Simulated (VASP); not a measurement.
# CF4 in VASP: a series of runs

Runs on CF4. Level: PBE+D3(BJ). Tasks: single point.

Program: VASP 6.6.1. These are calculated values, not measurements. Logs are shortened: lines on timing, memory, paths and dates and some standing lists are left out, and cuts for length are marked.

### 1 The cell of the first run

The cell holds an amorphous packing of atoms, 40 atoms: a = 8.996 Å, b = 8.996 Å, c = 8.996 Å, α = 90.00°, β = 90.00°, γ = 90.00°.

### 2 Single point, PBE+D3(BJ)

Input file INCAR:

```
ALGO = Normal ; EDIFF = 1E-6
ENCUT = 520 ; GGA = PE
ISIF = 2 ; ISMEAR = -1
IVDW = 12 ; LASPH = True
LCHARG = True ; LELF = True
LREAL = Auto ; LVHAR = True
LWAVE = False ; NBANDS = 154
NELM = 100 ; PREC = Accurate
SIGMA = 0.05
```

Input file KPOINTS:

```
k-points
0
Gamma
  1 1 1
```

Input file POSCAR:

```
CF4
1.0
    8.9958830000      0.0000000000      0.0000000000
    0.0000000000      8.9958830000      0.0000000000
    0.0000000000      0.0000000000      8.9958830000
C F
8 32
Direct
    0.2424775918      0.5848933443      0.2253708667
    0.0349007374      0.4459126204      0.6985854064
    0.6246047058      0.8929525059      0.6459775459
    0.8281276133      0.7776533632      0.0624793228
    0.3541045482      0.0991525135      0.1047379521
    0.8010597480      0.3232813883      0.1939788733
    0.1420879448      0.9825732172      0.6142782142
    0.5224156530      0.4222723539      0.6760181955
    0.1846740462      0.4843327858      0.1327240520
    0.3569768728      0.5247787110      0.2983204605
    0.2899114743      0.7025547151      0.1478739282
    0.1387260859      0.6280634220      0.3223965582
    0.1353741641      0.4303623786      0.8066350873
   -0.0844443091      0.3643268066      0.7306101664
   -0.0040237037      0.5884395255      0.6871155700
    0.0927780701      0.4004083923      0.5697561149
    0.7616666519      0.8399944575      0.6672872278
    0.5339502570      0.8400072332      0.7510288145
    0.6271555442      1.0410253380      0.6531463873
    0.5755416296      0.8503679242      0.5122749911
    0.8011717181      0.9159940043      0.0157854623
    0.8033736944      0.7690225336      0.2086905568
    0.7388935693      0.6829047452     -0.0085257020
    0.9698379420      0.7427670166      0.0340072908
    0.4162626632      0.2339232221      0.1050053441
    0.2688723056      0.0841464880     -0.0158130037
    0.4605271808     -0.0044781477      0.1035287676
    0.2705255732      0.0830397552      0.2266020724
    0.8953741372      0.3303947273      0.3084669970
    0.7478865973      0.1851042061      0.1824461699
    0.6888612016      0.4179372462      0.2162743906
    0.8722448679      0.3592692563      0.0687229564
    0.0229302157      1.0659701392      0.5849839224
    0.1723697174      0.8962941326      0.4974852883
    0.2582195626      1.0705020872      0.6415638165
    0.1150843732      0.8983476275      0.7329431353
    0.6105960121      0.4950049865      0.7706635103
    0.4529721417      0.3123984704      0.7475072912
    0.4222230544      0.5160947139      0.6201005918
    0.6040446466      0.3659856929      0.5657436069
```

Potentials or basis: VASP PAW PBE potentials, release 64 (C, F).

The run is started by

```
cat potpaw_PBE.64/C/POTCAR potpaw_PBE.64/F/POTCAR > POTCAR
mpirun -np 1 vasp_gam > vasp.out
```

OUTCAR:

```text
EDIFF = 1E-6
   ENCUT = 520
   GGA = PE
   ISIF = 2
   ISMEAR = -1
   IVDW = 12
   LASPH = True
   LREAL = Auto
   NELM = 100
   PREC = Accurate
 IVDW          = 12

 ion  position               nearest neighbor table
   1  0.242  0.585  0.225-   9 1.34  12 1.34  10 1.34  11 1.34
   2  0.035  0.446  0.699-  14 1.33  15 1.33  13 1.33  16 1.33
   3  0.625  0.893  0.646-  19 1.33  17 1.34  18 1.34  20 1.34
   4  0.828  0.778  0.062-  23 1.33  21 1.34  22 1.34  24 1.34
   5  0.354  0.099  0.105-  26 1.33  25 1.34  27 1.34  28 1.34
   6  0.801  0.323  0.194-  31 1.34  32 1.34  30 1.34  29 1.34
   7  0.142  0.983  0.614-  36 1.33  35 1.33  34 1.33  33 1.33
   8  0.522  0.422  0.676-  39 1.33  40 1.33  38 1.33  37 1.34
   9  0.185  0.484  0.133-   1 1.34
  10  0.357  0.525  0.298-   1 1.34
  11  0.290  0.703  0.148-   1 1.34
  12  0.139  0.628  0.322-   1 1.34
  13  0.135  0.430  0.807-   2 1.33
  14  0.916  0.364  0.731-   2 1.33
[... 24 lines left out ...]
  39  0.422  0.516  0.620-   8 1.33
  40  0.604  0.366  0.566-   8 1.33

  LATTYP: Found a simple cubic cell.
 ALAT       =     8.9958830000

  Lattice vectors:

 A1 = (   8.9958830000,   0.0000000000,   0.0000000000)
 A2 = (   0.0000000000,   8.9958830000,   0.0000000000)
 A3 = (   0.0000000000,   0.0000000000,   8.9958830000)

Analysis of symmetry for initial positions (statically):
=====================================================================
 Subroutine PRICEL returns:
 Original cell was already a primitive cell.

 Routine SETGRP: Setting up the symmetry group for a
 simple cubic supercell.

 Subroutine GETGRP returns: Found  1 space group operations
 (whereof  1 operations were pure point group operations)
 out of a pool of 48 trial point group operations.

The static configuration has the point symmetry C_1 .

Analysis of symmetry for dynamics (positions and initial velocities):
=====================================================================
 Subroutine PRICEL returns:
 Original cell was already a primitive cell.

 Routine SETGRP: Setting up the symmetry group for a
 simple cubic supercell.

 Subroutine GETGRP returns: Found  1 space group operations
 (whereof  1 operations were pure point group operations)
 out of a pool of 48 trial point group operations.

The dynamic configuration has the point symmetry C_1 .

 Subroutine INISYM returns: Found  1 space group operations
 (whereof  1 operations are pure point group operations),
 and found     1 'primitive' translations

----------------------------------------------------------------------------------------

                                     Primitive cell

  volume of cell :     728.0000

  direct lattice vectors                    reciprocal lattice vectors
     8.995883000  0.000000000  0.000000000     0.111161962  0.000000000  0.000000000
     0.000000000  8.995883000  0.000000000     0.000000000  0.111161962  0.000000000
     0.000000000  0.000000000  8.995883000     0.000000000  0.000000000  0.111161962

  length of vectors
     8.995883000  8.995883000  8.995883000     0.111161962  0.111161962  0.111161962

  position of ions in fractional coordinates (direct lattice)
     0.242477592  0.584893344  0.225370867
     0.034900737  0.445912620  0.698585406
     0.624604706  0.892952506  0.645977546
     0.828127613  0.777653363  0.062479323
     0.354104548  0.099152514  0.104737952
     0.801059748  0.323281388  0.193978873
[... 32 lines left out ...]
     0.422223054  0.516094714  0.620100592
     0.604044647  0.365985693  0.565743607

  ion indices of the primitive-cell ions
   primitive index   ion index
                 1           1
                 2           2
                 3           3
                 4           4
                 5           5
                 6           6
[... 32 lines left out ...]
                39          39
                40          40

----------------------------------------------------------------------------------------

 KPOINTS: k-points

Automatic generation of k-mesh.
 Grid dimensions read from file:
 generate k-points for:    1    1    1

 Generating k-lattice:

  Cartesian coordinates                     Fractional coordinates (reciprocal lattice)
     0.111161962  0.000000000  0.000000000     1.000000000  0.000000000  0.000000000
     0.000000000  0.111161962  0.000000000     0.000000000  1.000000000  0.000000000
     0.000000000  0.000000000  0.111161962     0.000000000  0.000000000  1.000000000

  Length of vectors
     0.111161962  0.111161962  0.111161962

  Shift w.r.t. Gamma in fractional coordinates (k-lattice)
     0.000000000  0.000000000  0.000000000

 Subroutine IBZKPT returns following result:
 ===========================================

 Found      1 irreducible k-points:

 Following reciprocal coordinates:
            Coordinates               Weight
  0.000000  0.000000  0.000000      1.000000
   k-points           NKPTS =      1   k-points in BZ     NKDIM =      1   number of bands    NBANDS=    154
   number of dos      NEDOS =    301   number of ions     NIONS =     40
   total plane-waves  NPLWV = 343000
   dimension x,y,z NGX =    70 NGY =   70 NGZ =   70
   dimension x,y,z NGXF=   140 NGYF=  140 NGZF=  140
   ions per type =               8  32
   NGX,Y,Z   is equivalent  to a cutoff of  12.94, 12.94, 12.94 a.u.
   NGXF,Y,Z  is equivalent  to a cutoff of  25.87, 25.87, 25.87 a.u.
 SYSTEM =  unknown system
   PREC   = accura    normal or accurate (medium, high low for compatibility)
   ISTART =      0    job   : 0-new  1-cont  2-samecut
   ICHARG =      2    charge: 1-file 2-atom 10-const
   ISPIN  =      1    spin polarized calculation?
   LNONCOLLINEAR =      F non collinear calculations
   LSORBIT =      F    spin-orbit coupling
   LASPH  =      T    aspherical Exc in radial PAW
   ENCUT  =  520.0 eV  38.22 Ry    6.18 a.u.  16.73 16.73 16.73*2*pi/ulx,y,z
   NELM   =    100;   NELMIN=  2; NELMDL= -5     # of ELM steps
   EDIFF  = 0.1E-05   stopping-criterion for ELM
   LREAL  =      T    real-space projection
   EDIFFG = 0.1E-04   stopping-criterion for IOM
   NSW    =      0    number of steps for IOM
   IBRION =     -1    ionic relax: 0-MD 1-quasi-New 2-CG
   NFREE  =      0    steps in history (QN), initial steepest desc. (CG)
   ISIF   =      2    stress and relaxation
   ISYM   =      2    0-nonsym 1-usesym 2-fastsym
   POTIM  = 0.5000    time-step for ionic-motion
   TEBEG  =    0.0;   TEEND  =   0.0 temperature during run
   PSTRESS=    0.0 pullay stress
   NELECT =     256.0000    total number of electrons
   NUPDOWN=      -1.0000    fix difference up-down
   EMIN   =  10.00;   EMAX   =-10.00  energy-range for DOS
   EFERMI =   0.00;   METHOD = LEGACY
   ISMEAR =    -1;   SIGMA  =   0.05  broadening in eV -4-tet -1-fermi 0-gaus
   EFERMI_NEDOS =   21; number of points for ismear=-14 and -15
   IALGO  =     38    algorithm
   IMIX   =      4    mixing-type and parameters
     AMIX     =   0.40;   BMIX     =  1.00
     AMIX_MAG =   1.60;   BMIX_MAG =  1.00
  volume/ion in A,a.u.               =      18.20       122.82
  Fermi-wavevector in a.u.,A,eV,Ry     =   1.155521  2.183617 18.166878  1.335228
  Thomas-Fermi vector in A             =   2.292148
   LORBIT       =      0    0 simple, 1 ext, 2 COOP (PROOUT), +10 PAW based schemes
   GGA     = PE    functional components
   LHFCALC =     F    Hartree Fock is set to
   AEXX    =    0.0000 exact exchange contribution
   IVDW    =    12    specifies the selected vdW correction
   LEPSILON=     F    determine dielectric tensor
   LRPA    =     F    only Hartree local field effects (RPA)
 non-spin polarized calculation
  energy-cutoff  :      520.00
  volume of cell :      728.00
 maximum number of plane-waves:      9775
 NGX is ok and might be reduce to    70
   NGX = 33   NGY = 33   NGZ = 33

 number of electron     255.9999958 magnetization

 Free energy of the ion-electron system (eV)
  ---------------------------------------------------
  ext. energy  EPLUGINS =         0.00000000
  ---------------------------------------------------
  free energy    TOTEN  =      -204.86658958 eV

  energy without entropy =     -204.86658958  energy(sigma->0) =     -204.86658958

 E-fermi :  -5.1050     XC(G=0):  -6.6536

 val. band max:       -6.3721013324   @ k =   0.0000   0.0000   0.0000
 cond. band min:       2.4205409617   @ k =   0.0000   0.0000   0.0000
 fundamental gap:      8.7926422942
 Fermi energy:        -5.1049673377

 k-point     1 :       0.0000    0.0000    0.0000
  band No.  band energies     occupation
      1     -30.8957      2.00000
      2     -30.8800      2.00000
      3     -30.8689      2.00000
      4     -30.8668      2.00000
      5     -30.8502      2.00000
      6     -30.8437      2.00000
[... 132 lines left out ...]
    139       5.7268      0.00000
    140       5.8013      0.00000
 [bands above 140 left out]

------------------------ aborting loop because EDIFF is reached ----------------------------------------

 Edisp (eV)   -1.13016

 E8    (eV) :    -0.2529

  FORCE on cell =-STRESS in cart. coord.  units (eV):
  Direction    XX          YY          ZZ          XY          YZ          ZX
  --------------------------------------------------------------------------------------
  -------------------------------------------------------------------------------------
  Total       5.64275     6.08323     5.45746     0.14845     0.09314     0.31478
  in kB      12.41851    13.38793    12.01075     0.32670     0.20497     0.69276
  external pressure =       12.61 kB  Pullay stress =        0.00 kB

 VOLUME and BASIS-vectors are now :
 -----------------------------------------------------------------------------
  energy-cutoff  :      520.00
  volume of cell :      728.00
      direct lattice vectors                 reciprocal lattice vectors
     8.995883000  0.000000000  0.000000000     0.111161962  0.000000000  0.000000000
     0.000000000  8.995883000  0.000000000     0.000000000  0.111161962  0.000000000
     0.000000000  0.000000000  8.995883000     0.000000000  0.000000000  0.111161962

 POSITION                                       TOTAL-FORCE (eV/Angst)
 -----------------------------------------------------------------------------------
      2.18130      5.26163      2.02741         0.038470      0.012675      0.011402
      0.31396      4.01138      6.28439         0.047569     -0.016759     -0.031878
      5.61887      8.03290      5.81114        -0.038233     -0.034737     -0.012383
      7.44974      6.99568      0.56206         0.010420      0.022655     -0.003597
      3.18548      0.89196      0.94221         0.016427     -0.016611      0.007773
      7.20624      2.90820      1.74501        -0.037975     -0.035618      0.019861
[... 32 lines left out ...]
      3.79827      4.64273      5.57835        -0.395572      0.388389     -0.206183
      5.43391      3.29236      5.08936         0.308013     -0.216863     -0.431525
 -----------------------------------------------------------------------------------
    total drift:                                0.008136      0.013422     -0.006792

  FREE ENERGIE OF THE ION-ELECTRON SYSTEM (eV)
  ---------------------------------------------------
  free  energy   TOTEN  =      -205.9967505881 eV

  energy  without entropy=     -205.9967505880  energy(sigma->0) =     -205.99675059
```

It took 98 s on 1 thread of Intel Xeon 6975P-C (Granite Rapids), shared host; peak memory 0.63 GiB.

What came out:

```yaml
Free_energy: -205.9968 eV
Pressure: 1.3 GPa
Largest_force: 0.640 eV/Å
Band_gap_on_the_k_mesh: 8.79 eV
Dispersion_energy_per_atom: -0.028 eV
```

Forces in eV/Å, atoms in the order of the input:
```
C    0.038  0.013  0.011
C    0.048 -0.017 -0.032
C   -0.038 -0.035 -0.012
C    0.010  0.023 -0.004
C    0.016 -0.017  0.008
C   -0.038 -0.036  0.020
C   -0.025  0.004 -0.043
C    0.008 -0.026  0.053
F   -0.178 -0.298 -0.302
F    0.344 -0.175  0.227
F    0.138  0.332 -0.237
F   -0.309  0.127  0.281
F    0.369 -0.044  0.380
F   -0.493 -0.351  0.126
F   -0.162  0.569 -0.028
F    0.239 -0.180 -0.439
F    0.440 -0.195  0.061
F   -0.290 -0.160  0.322
F    0.030  0.500  0.004
F   -0.152 -0.122 -0.408
F   -0.076  0.410 -0.156
F   -0.060 -0.023  0.456
F   -0.296 -0.296 -0.219
F    0.427 -0.095 -0.090
F    0.198  0.424 -0.005
F   -0.276 -0.053 -0.381
F    0.305 -0.307 -0.002
F   -0.248 -0.050  0.379
F    0.306  0.034  0.364
F   -0.157 -0.405 -0.012
F   -0.333  0.293  0.073
F    0.221  0.118 -0.393
F   -0.457  0.298 -0.152
F    0.077 -0.322 -0.406
F    0.498  0.388  0.102
F   -0.108 -0.378  0.497
F    0.290  0.240  0.336
F   -0.218 -0.360  0.260
F   -0.396  0.388 -0.206
F    0.308 -0.217 -0.432
```

Levels at points of the mesh, in eV from the valence-band top:
| k point | band 124 | band 125 | band 126 | band 127 | band 128 | band 129 | band 130 | band 131 | band 132 | band 133 |
| --- | --- | --- | --- | --- | --- | --- | --- | --- | --- | --- |
| (0.00, 0.00, 0.00) | -0.06 | -0.05 | -0.03 | -0.02 | 0.00 | 8.79 | 10.72 | 10.76 | 10.83 | 10.89 |

Caveat: the k points lie up to 0.70 Å⁻¹ apart.

### 3 Single point, PBE+D3(BJ)

Input file INCAR:

```
PREC = Accurate
ENCUT = 520
EDIFF = 1E-6
ISMEAR = -1
SIGMA = 0.05
LREAL = Auto
LASPH = T
NELM = 60
ALGO = Normal
ISIF = 2
LWAVE = F
LCHARG = F
GGA = PE
IVDW = 12
NBANDS = 154
```

Input file KPOINTS:

```
regular mesh
0
Gamma
  1 1 1
```

Input file POSCAR:

```
CF4
1.0
    8.9958830000      0.0000000000      0.0000000000
    0.0000000000      8.9958830000      0.0000000000
    0.0000000000      0.0000000000      8.9958830000
C F
8 32
Direct
    0.2398541644      0.5763525382      0.2406545305
    0.0729555954      0.4715712732      0.7144156944
    0.6489746476      0.8722323312      0.6388033281
    0.7867598989      0.7967867079      0.0772686795
    0.3618544172      0.1239233547      0.0396070069
    0.8056018514      0.3245151143      0.1586948163
    0.1338723503      0.9783808882      0.6534655909
    0.4957378837      0.4154122502      0.6386477014
    0.1795710327      0.5164584733      0.1202772424
    0.2962132789      0.4928032079      0.3530503898
    0.3319963143      0.6714738286      0.1888197079
    0.1083050991      0.6418936307      0.3144883054
    0.1969234149      0.4406904803      0.8056463162
   -0.0405407674      0.4109880042      0.7586581551
    0.0702098949      0.6134806333      0.6898822495
    0.1208775170      0.4148008595      0.5784646154
    0.7773000160      0.8098704707      0.6765428141
    0.5509853785      0.8674079020      0.7571130038
    0.6927502281      1.0053154315      0.5884247272
    0.5748629679      0.8007107251      0.5226946593
    0.7754213789      0.9266461113     -0.0004891126
    0.6806669229      0.7824356986      0.1860962398
    0.7555011554      0.6846576373     -0.0159295091
    0.9339161036      0.8024448517      0.1218001613
    0.4349767555      0.2517707267      0.0704655674
    0.2586294197      0.1402085821     -0.0542470372
    0.4652461576      0.0298581029     -0.0238998217
    0.3123984605      0.0792918272      0.1751356704
    0.8983776245      0.2873759030      0.2855083820
    0.7306675732      0.2139089626      0.1242012596
    0.7167278632      0.4537408946      0.1796154974
    0.9110723205      0.3417118698      0.0358497326
   -0.0080370098      1.0064159349      0.5976400538
    0.1925880984      0.8762563942      0.5554874380
    0.2125083219      1.1130647208      0.6340011314
    0.1265245446      0.9184090100      0.7841920576
    0.5926044169      0.4681808334      0.7271215066
    0.4171797254      0.3081631898      0.7071457021
    0.3972150371      0.5134571003      0.6014751415
    0.5480618189      0.3569521747      0.5118230195
```

Potentials or basis: VASP PAW PBE potentials, release 64 (C, F).

The run is started by

```
cat potpaw_PBE.64/C/POTCAR potpaw_PBE.64/F/POTCAR > POTCAR
mpirun -np 1 vasp_gam > vasp.out
```

It took 1.7 min on 1 thread of Intel Xeon 6975P-C (Granite Rapids), shared host; peak memory 0.62 GiB.

The run converged. Its results:

```
Free energy                : -202.0844 eV
Pressure                   : 0.2 GPa
Largest force              : 8.055 eV/Å
Band gap on the k mesh     : 7.57 eV
Dispersion energy per atom : -0.029 eV
```

Forces on the atoms (eV/Å):
```
C   -4.043  0.280  2.313
C    7.507 -0.151 -2.915
C   -0.834 -0.517 -0.798
C    0.139  0.753 -0.663
C    3.192 -0.193  1.987
C    4.309  2.867  0.500
C   -0.589  0.873 -4.416
C   -2.616 -2.308 -1.247
F   -0.061 -1.999 -0.064
F    0.050 -0.105 -2.115
F    1.956  1.989  0.373
F    2.075 -0.155 -0.928
F   -1.689  0.414  0.419
F   -4.458 -1.824  1.752
F   -1.054  2.274  0.695
F   -1.044 -0.639  0.209
F   -0.154 -1.474  0.330
F    1.161  0.656 -1.174
F   -1.386  0.797  0.360
F    1.019  0.368  1.075
F   -0.861 -0.230  0.492
F    1.577  0.871 -0.200
F    0.880 -0.169 -0.148
F   -1.711 -1.103  0.416
F   -0.052  0.586 -0.506
F   -2.608  0.628 -1.553
F   -0.593  0.013  1.022
F   -0.120 -0.851 -0.660
F   -1.949  1.365 -1.890
F   -2.649 -2.679 -0.380
F    2.017 -2.385 -0.116
F   -1.685  0.691  2.168
F    1.064  0.078  1.018
F    0.218  0.693  0.814
F   -0.889 -2.193  1.223
F    0.309  0.474  1.177
F    2.698  1.057  1.487
F    0.510 -1.284  0.715
F   -0.936  2.733 -0.469
F    1.298 -0.205 -0.303
```

Stress tensor (GPa, compression positive):
```
-0.28  0.96  1.07
 0.96  2.15  0.15
 1.07  0.15 -1.21
```

Levels at points of the mesh, in eV from the valence-band top:
```tsv
k point	band 126	band 127	band 128	band 129	band 130	band 131
(0.00, 0.00, 0.00)	-0.27	-0.11	0.00	7.57	8.51	9.36
```

Caveat: the k points lie up to 0.70 Å⁻¹ apart.
